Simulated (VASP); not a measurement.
# P15W8 (a cell with a defect) in VASP: notebook

The runs below take P15W8 (a cell with a defect) through single point, with PBE.

Program: VASP 6.6.1. These are calculated values, not measurements. Logs are shortened: lines on timing, memory, paths and dates and some standing lists are left out, and cuts for length are marked.

## (1) The cell of the first run

The cell holds a defect, 23 atoms: a = 6.314 Å, b = 5.786 Å, c = 9.922 Å, α = 90.00°, β = 90.00°, γ = 74.17°.

## (2) Single point, PBE

The input, INCAR:

```
PREC = Accurate
ENCUT = 400
EDIFF = 1E-6
ISMEAR = -1
SIGMA = 0.1
LREAL = False
LASPH = True
NELM = 120
ALGO = Normal
ISIF = 2
LWAVE = False
LCHARG = True
GGA = PE
LELF = True
LVHAR = True
NBANDS = 110
GGA_COMPAT = False
```

The input, KPOINTS:

```
regular mesh
0
Gamma
  2 3 2
```

The input, POSCAR:

```
P15W8
1.0
    6.3144840000      0.0000000000      0.0000000000
    1.5786210000     -5.5664480000      0.0000000000
    0.0000000000      0.0000000000     -9.9223320000
P W
15 8
Direct
    0.2138135876      0.1426830898      0.4398897356
    0.2831594552      0.8563513034      0.1880329140
    0.1499426956      0.4056168314      0.0973500987
    0.3507792279      0.5978237828      0.3497300836
    0.2166497205      0.1411205135      0.9354902658
    0.2861631026      0.8592148889      0.6921438428
    0.1490889193      0.4037501114      0.5996455269
    0.3548678559      0.5884842542      0.8521327446
    0.7142336817      0.1461445432      0.4425493926
    0.7857949911      0.8606075185      0.1847027493
    0.6465003754      0.4087261751      0.1061328123
    0.8496162293      0.6004385561      0.3472986995
    0.7834117192      0.8666654211      0.7001621191
    0.6495938710      0.4090265462      0.6019738102
    0.8505103887      0.5909421951      0.8519044717
    0.0472960283      0.8153229851     -0.0009301241
    0.4545497216      0.1854245293      0.2476759496
    0.0446094617      0.8184366404      0.5003469950
    0.4494129087      0.1873111902      0.7456183687
    0.5471021170      0.8065143158      0.0010373569
    0.9521670621      0.1871464532      0.2487256020
    0.5468661233      0.8184799355      0.4991460677
    0.9588675280      0.1863698358      0.7465923333
```

Potentials or basis: VASP PAW PBE potentials, release 64 (P, W_sv).

Run with:

```bash
$ cat potpaw_PBE.64/P/POTCAR potpaw_PBE.64/W_sv/POTCAR > POTCAR
$ mpirun -np 1 vasp_std > vasp.out
```

OUTCAR:

```text
PREC = Accurate
   ENCUT = 400
   EDIFF = 1E-6
   ISMEAR = -1
   LREAL = False
   LASPH = True
   NELM = 120
   ISIF = 2
   GGA = PE

 ion  position               nearest neighbor table
   1  0.214  0.143  0.440-   7 2.15  18 2.47  22 2.48  21 2.48  17 2.49   6 2.96
   2  0.283  0.856  0.188-   4 2.16  16 2.45  20 2.46  21 2.49  17 2.50
   3  0.150  0.406  0.097-   5 2.18  16 2.48  17 2.49  21 2.50
   4  0.351  0.598  0.350-   2 2.16  22 2.49  18 2.50  17 2.51
   5  0.217  0.141  0.935-   3 2.18  19 2.45  23 2.45  16 2.49  20 2.51   6 2.88
   6  0.286  0.859  0.692-   8 2.19  23 2.45  19 2.45  18 2.49  22 2.49   5 2.88   1 2.96
   7  0.149  0.404  0.600-   1 2.15  19 2.44  23 2.44  18 2.51
   8  0.355  0.588  0.852-   6 2.19  20 2.47  19 2.47  16 2.50
   9  0.714  0.146  0.443-  14 2.15  18 2.47  22 2.47  21 2.49  17 2.51
  10  0.786  0.861  0.185-  12 2.17  20 2.44  16 2.44  17 2.48  21 2.48
  11  0.647  0.409  0.106-  17 2.44  20 2.45  21 2.45
  12  0.850  0.600  0.347-  10 2.17  22 2.49  21 2.50  18 2.50
  13  0.783  0.867  0.700-  15 2.15  19 2.44  23 2.45  18 2.55  22 2.55
  14  0.650  0.409  0.602-   9 2.15  23 2.48  19 2.48  22 2.50
  15  0.851  0.591  0.852-  13 2.15  20 2.47  23 2.48  16 2.50
  16  0.047  0.815  0.999-  10 2.44   2 2.45   3 2.48   5 2.49   8 2.50  15 2.50  20 3.14  20 3.17
                            21 3.23  23 3.25
  17  0.455  0.185  0.248-  11 2.44  10 2.48   3 2.49   1 2.49   2 2.50   9 2.51   4 2.51  21 3.14
                            21 3.17  22 3.22  20 3.23
  18  0.045  0.818  0.500-   1 2.47   9 2.47   6 2.49   4 2.50  12 2.50   7 2.51  13 2.55  22 3.14
                            22 3.17  23 3.19  21 3.23
  19  0.449  0.187  0.746-  13 2.44   7 2.44   5 2.45   6 2.45   8 2.47  14 2.48  23 3.10  22 3.19
                            23 3.22  20 3.30
  20  0.547  0.807  0.001-  10 2.44  11 2.45   2 2.46   8 2.47  15 2.47   5 2.51  16 3.14  16 3.17
                            17 3.23  19 3.30
  21  0.952  0.187  0.249-  11 2.45  10 2.48   1 2.48   9 2.49   2 2.49  12 2.50   3 2.50  17 3.14
                            17 3.17  16 3.23  18 3.23
  22  0.547  0.818  0.499-   9 2.47   1 2.48  12 2.49   6 2.49   4 2.49  14 2.50  13 2.55  18 3.14
                            18 3.17  19 3.19  17 3.22
  23  0.959  0.186  0.747-   7 2.44  13 2.45   5 2.45   6 2.45  14 2.48  15 2.48  19 3.10  18 3.19
                            19 3.22  16 3.25

  LATTYP: Found a simple monoclinic cell.
 ALAT       =     5.7859647077
 B/A-ratio  =     1.7148967374
 C/A-ratio  =     1.0913450598
 COS(beta)  =    -0.2728362650

  Lattice vectors:

 A1 = (   1.5786210000,  -5.5664480000,   0.0000000000)
 A2 = (   0.0000000000,   0.0000000000,   9.9223320000)
 A3 = (  -6.3144840000,   0.0000000000,   0.0000000000)

Analysis of symmetry for initial positions (statically):
=====================================================================
 Subroutine PRICEL returns:
 Original cell was already a primitive cell.

 Routine SETGRP: Setting up the symmetry group for a
 simple monoclinic supercell.

 Subroutine GETGRP returns: Found  1 space group operations
 (whereof  1 operations were pure point group operations)
 out of a pool of  4 trial point group operations.

The static configuration has the point symmetry C_1 .

Analysis of symmetry for dynamics (positions and initial velocities):
=====================================================================
 Subroutine PRICEL returns:
 Original cell was already a primitive cell.

 Routine SETGRP: Setting up the symmetry group for a
 simple monoclinic supercell.

 Subroutine GETGRP returns: Found  1 space group operations
 (whereof  1 operations were pure point group operations)
 out of a pool of  4 trial point group operations.

The dynamic configuration has the point symmetry C_1 .

 Subroutine INISYM returns: Found  1 space group operations
 (whereof  1 operations are pure point group operations),
 and found     1 'primitive' translations

----------------------------------------------------------------------------------------

                                     Primitive cell

  volume of cell :     348.7625

  direct lattice vectors                    reciprocal lattice vectors
     6.314484000  0.000000000  0.000000000     0.158366068  0.044911944  0.000000000
     1.578621000 -5.566448000  0.000000000     0.000000000 -0.179647775  0.000000000
     0.000000000  0.000000000 -9.922332000     0.000000000  0.000000000 -0.100782760

  length of vectors
     6.314484000  5.785964708  9.922332000     0.164611342  0.179647775  0.100782760

  position of ions in fractional coordinates (direct lattice)
     0.213813588  0.142683090  0.439889736
     0.283159455  0.856351303  0.188032914
     0.149942696  0.405616831  0.097350099
     0.350779228  0.597823783  0.349730084
     0.216649721  0.141120513  0.935490266
     0.286163103  0.859214889  0.692143843
[... 15 lines left out ...]
     0.546866123  0.818479936  0.499146068
     0.958867528  0.186369836  0.746592333

  ion indices of the primitive-cell ions
   primitive index   ion index
                 1           1
                 2           2
                 3           3
                 4           4
                 5           5
                 6           6
[... 15 lines left out ...]
                22          22
                23          23

----------------------------------------------------------------------------------------

 KPOINTS: regular mesh

Automatic generation of k-mesh.
 Grid dimensions read from file:
 generate k-points for:    2    3    2

 Generating k-lattice:

  Cartesian coordinates                     Fractional coordinates (reciprocal lattice)
     0.079183034  0.022455972  0.000000000     0.500000000  0.000000000  0.000000000
     0.000000000 -0.059882592  0.000000000     0.000000000  0.333333333  0.000000000
     0.000000000  0.000000000 -0.050391380     0.000000000  0.000000000  0.500000000

  Length of vectors
     0.082305671  0.059882592  0.050391380

  Shift w.r.t. Gamma in fractional coordinates (k-lattice)
     0.000000000  0.000000000  0.000000000

 Subroutine IBZKPT returns following result:
 ===========================================

 Found      8 irreducible k-points:

 Following reciprocal coordinates:
            Coordinates               Weight
  0.000000  0.000000  0.000000      1.000000
  0.500000 -0.000000  0.000000      1.000000
  0.000000  0.333333  0.000000      2.000000
  0.500000  0.333333  0.000000      2.000000
  0.000000  0.000000  0.500000      1.000000
  0.500000 -0.000000  0.500000      1.000000
  0.000000  0.333333  0.500000      2.000000
  0.500000  0.333333  0.500000      2.000000
   k-points           NKPTS =      8   k-points in BZ     NKDIM =      8   number of bands    NBANDS=    110
   number of dos      NEDOS =    301   number of ions     NIONS =     23
   total plane-waves  NPLWV = 117600
   dimension x,y,z NGX =    42 NGY =   40 NGZ =   70
   dimension x,y,z NGXF=    84 NGYF=   80 NGZF=  140
   ions per type =              15   8
   NGX,Y,Z   is equivalent  to a cutoff of  11.06, 11.49, 11.73 a.u.
   NGXF,Y,Z  is equivalent  to a cutoff of  22.12, 22.99, 23.46 a.u.
 SYSTEM =  unknown system
   PREC   = accura    normal or accurate (medium, high low for compatibility)
   ISTART =      0    job   : 0-new  1-cont  2-samecut
   ICHARG =      2    charge: 1-file 2-atom 10-const
   ISPIN  =      1    spin polarized calculation?
   LNONCOLLINEAR =      F non collinear calculations
   LSORBIT =      F    spin-orbit coupling
   LASPH  =      T    aspherical Exc in radial PAW
   ENCUT  =  400.0 eV  29.40 Ry    5.42 a.u.  10.30  9.44 16.18*2*pi/ulx,y,z
   NELM   =    120;   NELMIN=  2; NELMDL= -5     # of ELM steps
   EDIFF  = 0.1E-05   stopping-criterion for ELM
   LREAL  =      F    real-space projection
[... 7 lines left out ...]
   TEBEG  =    0.0;   TEEND  =   0.0 temperature during run
   PSTRESS=    0.0 pullay stress
   NELECT =     187.0000    total number of electrons
   NUPDOWN=      -1.0000    fix difference up-down
   EMIN   =  10.00;   EMAX   =-10.00  energy-range for DOS
   EFERMI =   0.00;   METHOD = LEGACY
   ISMEAR =    -1;   SIGMA  =   0.10  broadening in eV -4-tet -1-fermi 0-gaus
   EFERMI_NEDOS =   21; number of points for ismear=-14 and -15
   IALGO  =     38    algorithm
   IMIX   =      4    mixing-type and parameters
     AMIX     =   0.40;   BMIX     =  1.00
     AMIX_MAG =   1.60;   BMIX_MAG =  1.00
  volume/ion in A,a.u.               =      15.16       102.33
  Fermi-wavevector in a.u.,A,eV,Ry     =   1.329981  2.513300 24.066658  1.768849
  Thomas-Fermi vector in A             =   2.459102
   LORBIT       =      0    0 simple, 1 ext, 2 COOP (PROOUT), +10 PAW based schemes
   GGA     = PE    functional components
   LHFCALC =     F    Hartree Fock is set to
   AEXX    =    0.0000 exact exchange contribution
   IVDW    =     0    specifies the selected vdW correction
   LEPSILON=     F    determine dielectric tensor
   LRPA    =     F    only Hartree local field effects (RPA)
 non-spin polarized calculation
  energy-cutoff  :      400.00
  volume of cell :      348.76
 maximum number of plane-waves:      6352
 NGX is ok and might be reduce to    42
   NGX = 21   NGY = 19   NGZ = 33

 number of electron     187.0000010 magnetization

 Free energy of the ion-electron system (eV)
  ---------------------------------------------------
  ext. energy  EPLUGINS =         0.00000000
  ---------------------------------------------------
  free energy    TOTEN  =      -190.64560746 eV

  energy without entropy =     -190.38444655  energy(sigma->0) =     -190.51502700

 E-fermi :   9.8366     XC(G=0): -12.0258

 val. band max:        9.8272606120   @ k =   0.5000  -0.0000   0.5000
 cond. band min:       9.8652862565   @ k =   0.5000   0.3333   0.0000
 fundamental gap:      0.0380256445
 Fermi energy:         9.8365873946

 k-point     1 :       0.0000    0.0000    0.0000
  band No.  band energies     occupation
      1     -64.1734      2.00000
      2     -64.1441      2.00000
      3     -64.1289      2.00000
      4     -64.1267      2.00000
      5     -64.1145      2.00000
      6     -64.1113      2.00000
[... 853 lines left out ...]
    104      12.2726      0.00000
    105      12.5359      0.00000
 [bands above 105 left out]

------------------------ aborting loop because EDIFF is reached ----------------------------------------

  FORCE on cell =-STRESS in cart. coord.  units (eV):
  Direction    XX          YY          ZZ          XY          YZ          ZX
  --------------------------------------------------------------------------------------
  -------------------------------------------------------------------------------------
  Total        8.7544303      2.5710949      4.6650759     -0.5261677      1.3025701      0.3840918
  in kB       40.2169096     11.8113330     21.4308559     -2.4171578      5.9838666      1.7644762
  external PRESSURE =      24.4863662 kB  Pullay stress =       0.0000000 kB

 VOLUME and BASIS-vectors are now :
 -----------------------------------------------------------------------------
  energy-cutoff  :      400.00
  volume of cell :      348.76
      direct lattice vectors                 reciprocal lattice vectors
     6.314484000  0.000000000  0.000000000     0.158366068  0.044911944  0.000000000
     1.578621000 -5.566448000  0.000000000     0.000000000 -0.179647775  0.000000000
     0.000000000  0.000000000 -9.922332000     0.000000000  0.000000000 -0.100782760

 POSITION                                       TOTAL-FORCE (eV/Angst)
 -----------------------------------------------------------------------------------
      1.57536     -0.79424     -4.36473        -0.006716     -0.032400     -0.039997
      3.13986     -4.76684     -1.86572        -0.003837      0.034628     -0.030031
      1.58713     -2.25784     -0.96594        -0.000367      0.016925      0.030260
      3.15873     -3.32776     -3.47014        -0.002238     -0.023974      0.036260
      1.59081     -0.78554     -9.28225         0.000610     -0.029424     -0.041597
      3.16335     -4.78277     -6.86768         0.002211      0.020857     -0.013218
[... 15 lines left out ...]
      4.74525     -4.55603     -4.95269         0.008041      0.005580      0.000402
      6.34896     -1.03742     -7.40794        -0.005183     -0.006501      0.007886
 -----------------------------------------------------------------------------------
    total drift:                               -0.000156      0.000063     -0.000782

  FREE ENERGIE OF THE ION-ELECTRON SYSTEM (eV)
  ---------------------------------------------------
  free  energy   TOTEN  =      -190.6456074606 eV

  energy  without entropy=     -190.3844465485  energy(sigma->0) =     -190.51502700
```

Wall time 5.2 min (1 thread of Oxide Virtual Turin-like, shared host); peak memory 0.37 GiB.

What came out:

```
Free energy            : -190.6456 eV
Pressure               : 2.4 GPa
Largest force          : 0.052 eV/Å
Band gap on the k mesh : zero (an odd number of electrons rules out a gap without spin polarisation)
```

Forces in eV/Å, atoms in the order of the input:
```
P   -0.007 -0.032 -0.040
P   -0.004  0.035 -0.030
P    0.000  0.017  0.030
P   -0.002 -0.024  0.036
P    0.001 -0.029 -0.042
P    0.002  0.021 -0.013
P   -0.001  0.025  0.027
P    0.001 -0.024  0.017
P    0.001 -0.025 -0.033
P    0.002  0.038 -0.028
P   -0.001 -0.008 -0.005
P    0.000 -0.028  0.030
P   -0.001  0.034 -0.019
P   -0.002  0.022  0.024
P   -0.002 -0.031  0.027
W   -0.005  0.004  0.001
W    0.003 -0.007  0.004
W    0.001  0.006 -0.005
W    0.006 -0.003  0.002
W    0.000  0.015  0.004
W    0.003 -0.003  0.003
W    0.008  0.006  0.000
W   -0.005 -0.007  0.008
```

Caveat: the k points lie up to 0.52 Å⁻¹ apart, too coarse for converged energies and pressures of a metal; spin-orbit coupling is left out, which moves the levels of the heavy elements; an odd number of electrons without spin polarisation forces a metal; a magnetic or distorted state may lie lower.

[end of part 1 of 2]

The gap in the log of VASP goes by the Fermi energy; the results here count the filled bands.